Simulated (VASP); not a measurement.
# HfC (P2_1/m) in VASP: a series of runs, part 2 of 2

VASP 6.6.1. Earlier steps stand in the parts before.

**3. Single point, LDA**

Contents of INCAR:

```
SYSTEM = HfC
PREC     = Accurate       ! precision mode
ENCUT    = 520            ! plane-wave cutoff, eV
EDIFF    = 1E-7           ! SCF threshold, eV
ISMEAR   = 1              ! smearing method
SIGMA    = 0.05           ! smearing width, eV
LREAL    = .False.        ! projectors in reciprocal space
LASPH    = .True.         ! aspherical terms in the spheres
NELM     = 80             ! most SCF steps
ALGO     = Normal         ! electronic algorithm
ISIF     = 2              ! what is computed and relaxed
LWAVE    = .False.        ! write WAVECAR
LCHARG   = .True.         ! write CHGCAR
GGA      = CA             ! functional
LELF     = .True.         ! ELF
LVHAR    = .True.       
NBANDS   = 22             ! bands
```

Contents of KPOINTS:

```
regular mesh
0
Gamma
  12 12 7
  0 0 0
```

Contents of POSCAR:

```
HfC
1.0
    3.3428660000      0.0111428867      0.0000000000
   -1.6617829767      2.8894355567      0.0000000000
    0.0000000000      0.0000000000      5.2027140000
Hf C
2 2
Direct
    0.6666666667      0.3333333333      0.7500000000
    0.3333333333      0.6666666667      0.2500000000
    0.0000000000      0.0000000000      0.0000000000
    0.0000000000      0.0000000000      0.5000000000
```

Potentials or basis: VASP PAW LDA potentials, release 64 (Hf_pv, C).

The run is started by

```bash
$ cat potpaw_LDA.64/Hf_pv/POTCAR potpaw_LDA.64/C/POTCAR > POTCAR
$ mpirun -np 1 vasp_std > vasp.out
```

OUTCAR:

```text
SYSTEM = HfC
   PREC = Accurate
   ENCUT = 520
   EDIFF = 1E-7
   ISMEAR = 1
   LREAL = .False.
   LASPH = .True.
   NELM = 80
   ISIF = 2
   GGA = CA

 ion  position               nearest neighbor table
   1  0.667  0.333  0.750-   3 2.32   4 2.32   3 2.33   4 2.33   3 2.33   4 2.33   2 3.24   2 3.24
                             2 3.24   2 3.24   2 3.24   2 3.24
   2  0.333  0.667  0.250-   3 2.32   4 2.32   3 2.33   4 2.33   3 2.33   4 2.33   1 3.24   1 3.24
                             1 3.24   1 3.24   1 3.24   1 3.24
   3  0.000  0.000  0.000-   1 2.32   2 2.32   2 2.33   1 2.33   1 2.33   2 2.33
   4  0.000  0.000  0.500-   1 2.32   2 2.32   2 2.33   1 2.33   1 2.33   2 2.33

  Warning from LATTYP: Monoclinic adjustment (A1->A3, A2->A1, A3->A2)!
  LATTYP: Found a simple monoclinic cell.
 ALAT       =     3.3332207395
 B/A-ratio  =     1.5608669232
 C/A-ratio  =     1.0028992475
 COS(beta)  =    -0.4956594463

  Lattice vectors:

 A1 = (  -1.6617829767,   2.8894355567,   0.0000000000)
 A2 = (   0.0000000000,   0.0000000000,   5.2027140000)
 A3 = (   3.3428660000,   0.0111428867,   0.0000000000)

Analysis of symmetry for initial positions (statically):
=====================================================================
 Subroutine PRICEL returns:
 Original cell was already a primitive cell.

 Routine SETGRP: Setting up the symmetry group for a
 simple monoclinic supercell.

 Subroutine GETGRP returns: Found  4 space group operations
 (whereof  2 operations were pure point group operations)
 out of a pool of  4 trial point group operations.

The static configuration has the point symmetry S_2 .
 The point group associated with its full space group is C_2h.

Analysis of symmetry for dynamics (positions and initial velocities):
=====================================================================
 Subroutine PRICEL returns:
 Original cell was already a primitive cell.

 Routine SETGRP: Setting up the symmetry group for a
 simple monoclinic supercell.

 Subroutine GETGRP returns: Found  4 space group operations
 (whereof  2 operations were pure point group operations)
 out of a pool of  4 trial point group operations.

The dynamic configuration has the point symmetry S_2 .
 The point group associated with its full space group is C_2h.

 Subroutine INISYM returns: Found  4 space group operations
 (whereof  2 operations are pure point group operations),
 and found     1 'primitive' translations

----------------------------------------------------------------------------------------

                                     Primitive cell

  volume of cell :      50.3493

  direct lattice vectors                    reciprocal lattice vectors
     3.342866000  0.011142887  0.000000000     0.298572120  0.171715914  0.000000000
    -1.661782977  2.889435557  0.000000000    -0.001151420  0.345426146  0.000000000
     0.000000000  0.000000000  5.202714000     0.000000000  0.000000000  0.192207375

  length of vectors
     3.342884571  3.333220739  5.202714000     0.344429479  0.345428065  0.192207375

  position of ions in fractional coordinates (direct lattice)
     0.666666667  0.333333333  0.750000000
     0.333333333  0.666666667  0.250000000
     0.000000000  0.000000000  0.000000000
     0.000000000  0.000000000  0.500000000

  ion indices of the primitive-cell ions
   primitive index   ion index
                 1           1
                 2           2
[... 32 lines left out ...]
  0.083333  0.000000  0.000000      2.000000
  0.166667  0.000000  0.000000      2.000000
  0.250000  0.000000  0.000000      2.000000
  0.333333  0.000000  0.000000      2.000000
  0.416667  0.000000  0.000000      2.000000
[... 16 lines left out ...]
  0.250000  0.166667  0.000000      2.000000
  0.333333  0.166667  0.000000      2.000000
 [... further k-points ...]
   k-points           NKPTS =    296   k-points in BZ     NKDIM =    296   number of bands    NBANDS=     22
   number of dos      NEDOS =    301   number of ions     NIONS =      4
   total plane-waves  NPLWV =  31360
   dimension x,y,z NGX =    28 NGY =   28 NGZ =   40
   dimension x,y,z NGXF=    56 NGYF=   56 NGZF=   80
   ions per type =               2   2
   NGX,Y,Z   is equivalent  to a cutoff of  13.92, 13.97, 12.78 a.u.
   NGXF,Y,Z  is equivalent  to a cutoff of  27.85, 27.93, 25.56 a.u.
 SYSTEM =  HfC
   PREC   = accura    normal or accurate (medium, high low for compatibility)
   ISTART =      0    job   : 0-new  1-cont  2-samecut
   ICHARG =      2    charge: 1-file 2-atom 10-const
   ISPIN  =      1    spin polarized calculation?
   LNONCOLLINEAR =      F non collinear calculations
   LSORBIT =      F    spin-orbit coupling
   LASPH  =      T    aspherical Exc in radial PAW
   ENCUT  =  520.0 eV  38.22 Ry    6.18 a.u.   6.22  6.20  9.67*2*pi/ulx,y,z
   NELM   =     80;   NELMIN=  2; NELMDL= -5     # of ELM steps
   EDIFF  = 0.1E-06   stopping-criterion for ELM
   LREAL  =      F    real-space projection
   EDIFFG = 0.1E-05   stopping-criterion for IOM
   NSW    =      0    number of steps for IOM
   IBRION =     -1    ionic relax: 0-MD 1-quasi-New 2-CG
   NFREE  =      0    steps in history (QN), initial steepest desc. (CG)
   ISIF   =      2    stress and relaxation
   ISYM   =      2    0-nonsym 1-usesym 2-fastsym
   POTIM  = 0.5000    time-step for ionic-motion
   TEBEG  =    0.0;   TEEND  =   0.0 temperature during run
   PSTRESS=    0.0 pullay stress
   NELECT =      28.0000    total number of electrons
   NUPDOWN=      -1.0000    fix difference up-down
   EMIN   =  10.00;   EMAX   =-10.00  energy-range for DOS
   EFERMI =   0.00;   METHOD = LEGACY
   ISMEAR =     1;   SIGMA  =   0.05  broadening in eV -4-tet -1-fermi 0-gaus
   EFERMI_NEDOS =   21; number of points for ismear=-14 and -15
   IALGO  =     38    algorithm
   IMIX   =      4    mixing-type and parameters
     AMIX     =   0.40;   BMIX     =  1.00
     AMIX_MAG =   1.60;   BMIX_MAG =  1.00
  volume/ion in A,a.u.               =      12.59        84.94
  Fermi-wavevector in a.u.,A,eV,Ry     =   1.346262  2.544066 24.659492  1.812422
  Thomas-Fermi vector in A             =   2.474108
   LORBIT       =      0    0 simple, 1 ext, 2 COOP (PROOUT), +10 PAW based schemes
   GGA     = CA    functional components
   LHFCALC =     F    Hartree Fock is set to
   AEXX    =    0.0000 exact exchange contribution
   IVDW    =     0    specifies the selected vdW correction
   LEPSILON=     F    determine dielectric tensor
   LRPA    =     F    only Hartree local field effects (RPA)
 non-spin polarized calculation
 Methfessel and Paxton  Order N= 1 SIGMA  =   0.05
  energy-cutoff  :      520.00
  volume of cell :       50.35
 maximum number of plane-waves:      1375
 NGX is ok and might be reduce to    28

 number of electron      28.0000002 magnetization

 Free energy of the ion-electron system (eV)
  ---------------------------------------------------
  ext. energy  EPLUGINS =         0.00000000
  ---------------------------------------------------
  free energy    TOTEN  =       -44.95055441 eV

  energy without entropy =      -44.95059455  energy(sigma->0) =      -44.95056779

 E-fermi :   6.3863     XC(G=0): -12.4802

 val. band max:        6.3240438549   @ k =  -0.0833   0.1667   0.0000
 cond. band min:       6.3877203370   @ k =   0.2500   0.5000   0.2857
 fundamental gap:      0.0636764821
 Fermi energy:         6.3863054640

 k-point     1 :       0.0000    0.0000    0.0000
  band No.  band energies     occupation
      1     -24.1711      2.00000
      2     -23.5858      2.00000
      3     -23.5801      2.00000
      4     -23.4940      2.00000
      5     -23.4883      2.00000
      6     -23.4161      2.00000
[... 589 lines left out ...]
     21      12.8657      0.00000
     22      12.9758      0.00000

 [... further k-points ...]

------------------------ aborting loop because EDIFF is reached ----------------------------------------

  FORCE on cell =-STRESS in cart. coord.  units (eV):
  Direction    XX          YY          ZZ          XY          YZ          ZX
  --------------------------------------------------------------------------------------
  -------------------------------------------------------------------------------------
  Total       -3.9369085     -3.9402215     -3.8808244     -0.3054866      0.0000000      0.0000000
  in kB     -125.2772445   -125.3826673   -123.4925797     -9.7209568      0.0000000      0.0000000
  external PRESSURE =    -124.7174971 kB  Pullay stress =       0.0000000 kB

 VOLUME and BASIS-vectors are now :
 -----------------------------------------------------------------------------
  energy-cutoff  :      520.00
  volume of cell :       50.35
      direct lattice vectors                 reciprocal lattice vectors
     3.342866000  0.011142887  0.000000000     0.298572120  0.171715914  0.000000000
    -1.661782977  2.889435557  0.000000000    -0.001151420  0.345426146  0.000000000
     0.000000000  0.000000000  5.202714000     0.000000000  0.000000000  0.192207375

 POSITION                                       TOTAL-FORCE (eV/Angst)
 -----------------------------------------------------------------------------------
      1.67465      0.97057      3.90204         0.003378      0.000680      0.000000
      0.00643      1.93000      1.30068        -0.003378     -0.000680      0.000000
      0.00000      0.00000      0.00000         0.000000      0.000000      0.000000
      0.00000      0.00000      2.60136         0.000000      0.000000      0.000000
 -----------------------------------------------------------------------------------
    total drift:                                0.000000     -0.000000     -0.000000

  FREE ENERGIE OF THE ION-ELECTRON SYSTEM (eV)
  ---------------------------------------------------
  free  energy   TOTEN  =       -44.9505544112 eV

  energy  without entropy=      -44.9505945541  energy(sigma->0) =      -44.95056779
```

Run time: 10 min. Hardware: 1 thread of AMD EPYC 7R43 (Zen 3), shared host; peak memory 0.35 GiB.

What came out:

- Free energy: -44.9506 eV
- Pressure: -12.5 GPa
- Largest force: 0.003 eV/Å
- Band gap on the k mesh: zero (bands 14 and 15 overlap by 1.22 eV)

Forces in eV/Å, atoms in the order of the input:
```
Hf   0.003  0.001  0.000
Hf  -0.003 -0.001  0.000
C    0.000  0.000  0.000
C    0.000  0.000  0.000
```

Caveat: the cell stands under tension; spin-orbit coupling is left out, which moves the levels of the heavy elements.

**4. Single point, LDA**

Contents of INCAR:

```
SYSTEM = HfC
PREC = Accurate
ENCUT = 520
EDIFF = 1E-6
ISMEAR = 1
SIGMA = 0.05
LREAL = .False.
LASPH = .True.
NELM = 100
ALGO = Normal
ISIF = 2
LWAVE = .False.
LCHARG = .False.
NBANDS = 22
```

Contents of KPOINTS:

```
Automatic mesh
0
Gamma
  12 12 7
  0 0 0
```

POSCAR: that of step 3 with these lines changed.

```diff
@@ -2,4 +2,4 @@
 1.0
-    3.3428660000      0.0111428867      0.0000000000
-   -1.6617829767      2.8894355567      0.0000000000
+    3.3428660000      0.0167143300      0.0000000000
+   -1.6569579650      2.8866498350      0.0000000000
     0.0000000000      0.0000000000      5.2027140000
```

Potentials or basis: VASP PAW LDA potentials, release 64 (Hf_pv, C).

The run is started by

```bash
$ cat potpaw_LDA.64/Hf_pv/POTCAR potpaw_LDA.64/C/POTCAR > POTCAR
$ mpirun -np 1 vasp_std > vasp.out
```

OUTCAR:

```text
SYSTEM = HfC
   PREC = Accurate
   ENCUT = 520
   EDIFF = 1E-6
   ISMEAR = 1
   LREAL = .False.
   LASPH = .True.
   NELM = 100
   ISIF = 2

 ion  position               nearest neighbor table
   1  0.667  0.333  0.750-   3 2.32   4 2.32   3 2.33   4 2.33   3 2.33   4 2.33   2 3.23   2 3.23
                             2 3.24   2 3.24   2 3.24   2 3.24
   2  0.333  0.667  0.250-   3 2.32   4 2.32   3 2.33   4 2.33   3 2.33   4 2.33   1 3.23   1 3.23
                             1 3.24   1 3.24   1 3.24   1 3.24
   3  0.000  0.000  0.000-   1 2.32   2 2.32   2 2.33   1 2.33   1 2.33   2 2.33
   4  0.000  0.000  0.500-   1 2.32   2 2.32   2 2.33   1 2.33   1 2.33   2 2.33

  Warning from LATTYP: Monoclinic adjustment (A1->A3, A2->A1, A3->A2)!
  LATTYP: Found a simple monoclinic cell.
[... 807 lines left out ...]
  Total       -3.9305019     -3.9366007     -3.8831961     -0.4627907      0.0000000      0.0000000
  in kB     -125.0751145   -125.2691907   -123.5697650    -14.7267710      0.0000000      0.0000000
  external PRESSURE =    -124.6380234 kB  Pullay stress =       0.0000000 kB

 VOLUME and BASIS-vectors are now :
 -----------------------------------------------------------------------------
  energy-cutoff  :      520.00
  volume of cell :       50.35
      direct lattice vectors                 reciprocal lattice vectors
     3.342866000  0.016714330  0.000000000     0.298288408  0.171219712  0.000000000
    -1.656957965  2.886649835  0.000000000    -0.001727155  0.345430944  0.000000000
     0.000000000  0.000000000  5.202714000     0.000000000  0.000000000  0.192207375

 POSITION                                       TOTAL-FORCE (eV/Angst)
 -----------------------------------------------------------------------------------
      1.67626      0.97336      3.90204         0.004657      0.001544      0.000000
      0.00965      1.93000      1.30068        -0.004657     -0.001544      0.000000
      0.00000      0.00000      0.00000         0.000000      0.000000      0.000000
      0.00000      0.00000      2.60136         0.000000      0.000000      0.000000
 -----------------------------------------------------------------------------------
    total drift:                                0.000000     -0.000000     -0.000000

  FREE ENERGIE OF THE ION-ELECTRON SYSTEM (eV)
  ---------------------------------------------------
  free  energy   TOTEN  =       -44.9493300815 eV

  energy  without entropy=      -44.9494279755  energy(sigma->0) =      -44.94936271
```

OSZICAR:

```text
N       E                     dE             d eps       ncg     rms          rms(c)
DAV:   1     0.826935297334E+02    0.82694E+02   -0.15381E+04 13024   0.125E+03
DAV:   2    -0.454236032301E+02   -0.12812E+03   -0.12227E+03 16566   0.285E+02
DAV:   3    -0.508607122548E+02   -0.54371E+01   -0.53795E+01 16854   0.423E+01
DAV:   4    -0.509221034765E+02   -0.61391E-01   -0.61321E-01 16304   0.488E+00
DAV:   5    -0.509229194800E+02   -0.81600E-03   -0.81591E-03 17580   0.482E-01    0.762E+01
DAV:   6    -0.454106131721E+02    0.55123E+01   -0.50793E+01 15490   0.240E+01    0.574E+01
DAV:   7    -0.450293691168E+02    0.38124E+00   -0.39822E+00 14882   0.865E+00    0.279E+01
DAV:   8    -0.449779874598E+02    0.51382E-01   -0.22800E-01 16450   0.293E+00    0.543E+00
DAV:   9    -0.449548248977E+02    0.23163E-01   -0.27411E-01 15262   0.184E+00    0.385E+00
DAV:  10    -0.449511739570E+02    0.36509E-02   -0.91890E-03 16496   0.525E-01    0.142E+00
DAV:  11    -0.449493970162E+02    0.17769E-02   -0.69730E-03 15534   0.325E-01    0.545E-01
DAV:  12    -0.449493301554E+02    0.66861E-04   -0.56861E-04 17038   0.106E-01    0.241E-02
DAV:  13    -0.449493312905E+02   -0.11350E-05   -0.11407E-05 16714   0.152E-02    0.323E-02
DAV:  14    -0.449493301321E+02    0.11584E-05   -0.30337E-06 15234   0.747E-03    0.285E-03
DAV:  15    -0.449493300815E+02    0.50599E-07   -0.42244E-07  9596   0.349E-03
   1 F= -.44949330E+02 E0= -.44949363E+02  d E =0.978940E-04
```

It took 11 min on 1 thread of AMD EPYC 7R43 (Zen 3), shared host; peak memory 0.34 GiB.

What came out:

| Quantity | Value |
| --- | --- |
| Free energy | -44.9493 eV |
| Pressure | -12.5 GPa |
| Largest force | 0.005 eV/Å |
| Band gap on the k mesh | zero (bands 14 and 15 overlap by 1.23 eV) |

Forces on the atoms (eV/Å):
```
Hf   0.005  0.002  0.000
Hf  -0.005 -0.002  0.000
C    0.000  0.000  0.000
C    0.000  0.000  0.000
```

Levels at points of the mesh, in eV from the Fermi level:
| k point | band 11 | band 12 | band 13 | band 14 | band 15 | band 16 | band 17 | band 18 |
| --- | --- | --- | --- | --- | --- | --- | --- | --- |
| (0.00, 0.00, 0.00) | -3.13 | -1.30 | -1.27 | 0.89 | 1.23 | 1.38 | 1.75 | 1.80 |
| (0.50, 0.00, 0.00) | -3.50 | -3.32 | -1.88 | -1.14 | 1.34 | 4.19 | 4.59 | 4.71 |
| (0.00, 0.50, 0.00) | -3.56 | -3.33 | -1.87 | -1.17 | 1.35 | 4.18 | 4.63 | 4.66 |
| (0.50, 0.50, 0.00) | -3.60 | -3.34 | -1.85 | -1.20 | 1.36 | 4.18 | 4.62 | 4.67 |

Caveat: the cell stands under tension; spin-orbit coupling is left out, which moves the levels of the heavy elements.

**5. The runs side by side**

```tsv
cell	gap on the mesh (eV)	pressure (GPa)
a = 3.343, b = 3.338, c = 5.203 Å, angles 90.0, 90.0, 119.9°, 4 atoms	none	-12.5
a = 3.343, b = 3.333, c = 5.203 Å, angles 90.0, 90.0, 119.7°, 4 atoms	none	-12.5
a = 3.343, b = 3.328, c = 5.203 Å, angles 90.0, 90.0, 119.6°, 4 atoms	none	-12.5
```

Alike in all rows: task single point; level LDA; potentials or basis VASP PAW LDA potentials, release 64 (Hf_pv, C); no spin polarisation; k mesh 12 × 12 × 7; cutoff (eV) 520; smearing methfessel-paxton 0.05 eV.

Caveats: the cell stands under tension; spin-orbit coupling is left out, which moves the levels of the heavy elements.

Absolute energies hang on the potentials; compare differences alone.

The gap in the log of VASP goes by the Fermi energy; the results here count the filled bands.